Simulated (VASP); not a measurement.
Runs of VASP 6.6.1 on SrGa3. The structure is that of space group Pm-3m (No. 221), or close to it. The cells are those of the table. 

```tsv
cell	gap on the mesh (eV)	pressure (GPa)
a = 4.444 Å, 4 atoms	none	2.7
a = 4.498 Å, 4 atoms	none	0.9
a = 4.467 Å, 4 atoms	none	(a)
a = 4.528 Å, 4 atoms	none	0.1
```

Alike in all rows: task single point; level PBE; potentials or basis VASP PAW PBE potentials, release 64 (Sr_sv, Ga_d); no spin polarisation; k mesh 8 × 8 × 8; cutoff (eV) 520; smearing gaussian 0.05 eV.

Question: Estimate the missing entries.

Answer: (a) 1.9.

A k mesh can miss the band edges, and the runs leave out spin-orbit coupling on Ga, Sr.

A gap of «none» marks levels without a gap at the run's occupations.

Time and hardware: 4 timed runs behind this (PBE single point) took 32 s to 16 min of wall time each, on one MPI rank of Intel Xeon 6975P-C (Granite Rapids) or virtual AMD Turin. Shared hosts.
